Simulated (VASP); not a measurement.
Crystal: Zn3Ge2P6.

```xyz
11
Lattice="3.7997 2.1938 3.4327 -3.7997 2.1938 3.4327 0.0000 -4.3875 3.4327" Properties=species:S:1:pos:R:3 pbc="T T T"
Ge    0.0000    0.0000    2.6949
Ge    0.0000    0.0000    7.6033
P     1.9876   -1.1475    6.2640
P     0.0000    2.2951    6.2640
P    -1.9876   -1.1475    6.2640
P    -1.9876    1.1475    4.0341
P     1.9876    1.1475    4.0341
P     0.0000   -2.2951    4.0341
Zn    0.0000   -2.1938    1.7164
Zn    1.8998    1.0969    1.7164
Zn   -1.8998    1.0969    1.7164
```

- Program: VASP 6.6.1
- Task: relaxation of cell and atoms
- Functional: PBE
- Dispersion: D3(BJ)
- Potentials or basis: VASP PAW PBE potentials, release 64 (Ge_d, P, Zn)
- Cutoff: 600 eV
- k mesh: 3 × 3 × 3
- Occupations: gaussian, width 0.1 eV
- Spin: no spin polarisation

At the start: pressure 20.2 GPa; volume 15.61 Å³/atom.

Where does the relaxation end?

Over 28 steps the energy falls by 508.0 meV/atom and the volume is 18.03 Å³/atom (+15.5 %); space group R-3m (No. 166, to 0.1 Å) before and after.

The path:
| step | energy change (eV) | largest force (eV/Å) | pressure (GPa) | volume (Å³) |
| --- | --- | --- | --- | --- |
| 1 | 0.0000 | 1.4409 | 20.17 | 171.68 |
| 2 | -1.7605 | 0.5922 | -7.55 | 224.91 |
| 3 | -2.2901 | 0.6501 | -1.37 | 204.76 |
| 4 | -2.4770 | 0.8026 | -1.01 | 202.19 |
| 5 | -2.6927 | 1.2647 | 0.17 | 196.50 |
| 6 | -2.7147 | 1.5412 | 0.88 | 194.06 |
| 7 | -2.8493 | 1.5748 | 0.87 | 193.52 |
| 8 | -3.3266 | 1.5352 | 1.07 | 191.74 |
| 9 | -4.3372 | 0.8762 | 2.63 | 187.43 |
| 10 | -1.9052 | 2.8920 | 17.01 | 176.10 |
| 11 | -4.4830 | 0.8617 | 4.28 | 185.55 |
| 12 | -4.6529 | 0.9024 | 2.88 | 189.12 |
| 13 | -4.6803 | 1.0854 | 2.08 | 191.91 |
| 14 | -4.8426 | 0.8864 | 0.63 | 194.88 |
| 15 | -5.0243 | 0.5596 | -2.22 | 202.30 |
| 16 | -5.1514 | 0.5060 | -0.96 | 199.35 |
| 17 | -5.2175 | 0.6146 | 2.14 | 193.88 |
| 18 | -5.2278 | 0.5808 | 1.12 | 195.51 |
| 19 | -5.3039 | 0.5225 | 0.83 | 196.59 |
| 20 | -5.4402 | 0.4513 | 0.29 | 199.75 |
| 21 | -5.4522 | 0.5821 | 0.16 | 201.12 |
| 22 | -5.5398 | 0.2037 | -1.54 | 203.17 |
| 23 | -5.5412 | 0.2105 | -1.80 | 203.50 |
| 24 | -5.5815 | 0.1404 | 0.23 | 197.35 |
| 25 | -5.5842 | 0.1046 | -0.23 | 198.56 |
| 26 | -5.5872 | 0.0701 | 0.19 | 197.91 |
| 27 | -5.5872 | 0.0729 | 0.14 | 197.95 |
| 28 | -5.5877 | 0.0268 | -0.07 | 198.37 |

Final structure:
```cif
data_structure
_symmetry_space_group_name_H-M 'P 1'
_symmetry_Int_Tables_number 1
_cell_length_a 6.3085
_cell_length_b 6.3085
_cell_length_c 6.3085
_cell_angle_alpha 65.395
_cell_angle_beta 65.395
_cell_angle_gamma 65.395
_cell_volume 198.37
loop_
_atom_site_label
_atom_site_type_symbol
_atom_site_fract_x
_atom_site_fract_y
_atom_site_fract_z
_atom_site_occupancy
Ge1 Ge 0.29830 0.29830 0.29830 1
Ge2 Ge 0.70170 0.70170 0.70170 1
P1 P 0.79928 0.26365 0.79928 1
P2 P 0.79928 0.79928 0.26365 1
P3 P 0.26365 0.79928 0.79928 1
P4 P 0.20072 0.73635 0.20072 1
P5 P 0.73635 0.20072 0.20072 1
P6 P 0.20072 0.20072 0.73635 1
Zn1 Zn 0.00000 0.00000 0.50000 1
Zn2 Zn 0.50000 0.00000 0.00000 1
Zn3 Zn 0.00000 0.50000 0.00000 1
```

Caveat: the k points lie up to 0.38 Å⁻¹ apart in the final cell, too coarse for converged energies and pressures of a metal; the volume moved by over 15 % at a fixed basis, so the end points are rough.

Time and hardware: the PBE+D3(BJ) cell relaxation behind this (11 atoms in its input) took 31 min of wall time on one MPI rank of Intel Xeon Platinum 8375C (Ice Lake). Launch command: `mpirun -np 1 vasp_std > vasp.out`. The host was shared, so the time is rough.
